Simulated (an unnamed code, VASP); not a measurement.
**TlO2 in VASP and in the unnamed code**

```
Tl O
1.0
     5.02807    0.00000    0.00000
     0.00000    5.02807    0.00000
     0.00000    0.00000    3.42212
Tl O
2 4
Cartesian
  0.0000 0.0000 0.0000
  2.5140 2.5140 1.7111
  1.5691 1.5691 0.0000
  0.9449 4.0832 1.7111
  3.4589 3.4589 0.0000
  4.0832 0.9449 1.7111
```

Alike in both runs: task relaxation of cell and atoms; functional r2SCAN; k mesh 8 × 8 × 12; occupations gaussian, width 0.1 eV; no spin polarisation.

```csv
,VASP,unnamed code
version,VASP 6.6.1,unnamed code
potentials or method,"VASP PAW PBE potentials, release 64 (Tl_d, O)","scalar-relativistic, plane waves, PAW"
plane-wave cutoff (eV),660,500
valence electrons in the cell,50,50
```

VASP gave:

| Item | Value |
| --- | --- |
| gap on the k mesh at the Fermi level, each at its own relaxed structure (eV) | none |
| relaxed volume (Å³/atom) | 14.24 |
| relaxed length of the cell vector where the two differ most in proportion (Å) | 3.513 |

Task: Which values does the unnamed code return?

Result: gap on the k mesh at the Fermi level, each at its own relaxed structure (eV): none; relaxed volume (Å³/atom): 14.20; relaxed length of the cell vector where the two differ most in proportion (Å): 3.503.

VASP's potentials were made for PBE, not for r2SCAN. A gap of «none» marks a metal or a gap that the smearing closes.

Spin-orbit coupling is off throughout.

Cost of the runs:

|  | VASP | unnamed code |
| --- | --- | --- |
| wall time | not given | 291 s |
| run on | 4 cores (one MPI rank each) | 1 thread |
| processor | AMD EPYC 7R13 (Zen 3) | Arm Neoverse V2 |
| launch command | `mpirun -np 4 vasp_std > vasp.out` | `dft run input.yaml --threads 1 --pin off --max-ram 2560MiB --backend cpu --events-out ev --progress --plain --runs-dir out` |

Each run was timed once on a host shared with other jobs, which can slow it. The unnamed code's time covers its whole relaxation, of 7 steps. The unnamed code was a development build. These times show the scale of the cost.
